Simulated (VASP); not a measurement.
CdF2, a slab with vacuum:

```
CELL_PARAMETERS angstrom
3.50418 0.00000 0.00000
-1.75209 3.03471 0.00000
0.00000 0.00000 28.25484
ATOMIC_POSITIONS crystal
Cd 0.00000 0.00000 0.31853
F 0.33333 0.66667 0.35316
F 0.66667 0.33333 0.28389
```

Base run:

```yaml
Program: VASP 6.6.1
Functional: r2SCAN
Potentials_or_basis: VASP PAW PBE potentials, release 64 (Cd, F)
Cutoff: 520 eV
k_mesh: 12 × 12 × 1
Occupations: gaussian, width 0.01 eV
Spin: no spin polarisation
```

Its results: band gap on the k mesh 4.59 eV; largest force 0.094 eV/Å.

Problem. The run is repeated on the same cell with these changes: functional from r2SCAN to LDA; potentials or basis from VASP PAW PBE potentials, release 64 (Cd, F) to VASP PAW LDA potentials, release 64 (Cd, F). What comes out?

Solution. Band gap on the k mesh 3.73 eV; largest force 0.223 eV/Å.

Caveats: the PAW data sets were made with another functional, which shifts forces and pressure a little (at least some runs).

A k mesh can miss the band edges.

Wall-clock times with 3 atoms in the input: LDA single point, 76 s; r2SCAN single point, 4.8 min. They ran on one MPI rank of Intel Xeon 6975P-C (Granite Rapids). Launch command: `mpirun -np 1 vasp_std > vasp.out`. Each time covers all that its run computed. The hosts were shared with other jobs.
